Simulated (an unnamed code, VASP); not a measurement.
**One calculation of TaCl3F, two programs**

```
Ta Cl F
1.0
    -2.05628    2.43068    6.85562
     2.05628   -2.43068    6.85562
     2.05628    2.43068   -6.85562
Ta Cl F
1 3 1
Direct
  0.00000 0.00000 0.00000
  0.83063 0.83063 0.00000
  0.16937 0.16937 0.00000
  0.50000 0.00000 0.50000
  0.00000 0.50000 0.50000
```

Alike in both runs: functional PBE; k mesh 4 × 4 × 4; occupations gaussian, width 0.15 eV; no spin polarisation.

The unnamed code relaxed the structure, and its values are those at the end. VASP's run is a single point on that final structure, the one shown.

|  | VASP | unnamed code |
| --- | --- | --- |
| version | VASP 6.6.1 | unnamed code |
| potentials or method | VASP PAW PBE potentials, release 64 (Ta_pv, Cl, F) | scalar-relativistic, plane waves, PAW |
| plane-wave cutoff (eV) | 520 | 420 |
| valence electrons in the cell | 39 | 41 |

|  | VASP | unnamed code | unnamed code less VASP |
| --- | --- | --- | --- |
| gap on the k mesh at the Fermi level (eV) | none | none | - |
| pressure (GPa) | 0.0 | 0.0 | +0.02 |
| rms of the force components (eV/Å) | 0.008 | 0.008 | -0.0001 |

A gap of «none» marks a metal or a gap that the smearing closes. With one functional, cell and mesh, what is left measures potentials, basis and numerics. VASP's potentials hold 39 valence electrons a cell and the unnamed code's 41, so a difference there can come from the potentials and not from the codes.

The k mesh is coarse, so the values compare programs but aren't converged. Neither program's run includes spin-orbit coupling.

How long it took:

- unnamed code: 37 s of wall time on 1 thread of an Arm Neoverse V1, started by `dft run input.yaml --threads 1 --pin off --max-ram 2560MiB --backend cpu --events-out ev --progress --plain --runs-dir out`.

Each time is that of a single run on a host shared with other jobs, which can slow it. The unnamed code's time covers its whole relaxation, of 9 steps. The unnamed code was a development build.
